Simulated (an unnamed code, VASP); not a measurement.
One calculation of SiC, two programs

```
CELL_PARAMETERS angstrom
3.12654 0.00000 0.00000
-1.56327 2.70766 0.00000
0.00000 0.00000 5.55992
ATOMIC_POSITIONS crystal
Si 0.33333 0.66667 0.00381
Si 0.66667 0.33333 0.50381
C 0.33333 0.66667 0.38119
C 0.66667 0.33333 0.88119
```

Alike in both runs: functional LDA; k mesh 12 × 12 × 6; occupations gaussian, width 0.05 eV; no spin polarisation.

The unnamed code relaxed the structure, and its values are those at the end. VASP's run is a single point on that final structure, the one shown.

|  | VASP | unnamed code |
| --- | --- | --- |
| version | VASP 6.6.1 | unnamed code |
| potentials or method | VASP PAW LDA potentials, release 64 (Si, C), cutoff 520 eV | scalar-relativistic, plane waves, PAW |
| valence electrons in the cell | 16 | 16 |

```csv
,VASP,unnamed code,unnamed code less VASP
gap on the k mesh at the Fermi level (eV),2.18,2.20,+0.018
least direct gap on the mesh (eV),3.42,3.41,-0.003
pressure (GPa),-23.4,-23.8,-0.32
rms of the force components (eV/Å),0.006,0.001,-0.0050
```

LDA's correlation is that of Perdew and Zunger in VASP and of Perdew and Wang (1992) in the unnamed code. The unnamed code's warnings: stress scf threshold loose.

How long it took:

- unnamed code: 43 s of wall time on 1 thread of an Arm Neoverse N1, started by `dft run input.yaml --threads 1 --pin off --max-ram 2048MiB --backend cpu --events-out ev --progress --plain --runs-dir out`.

Each run was timed once on a host shared with other jobs, which can slow it. The unnamed code's time covers its whole relaxation, of 4 steps. The unnamed code was a development build. These times show the scale of the cost.
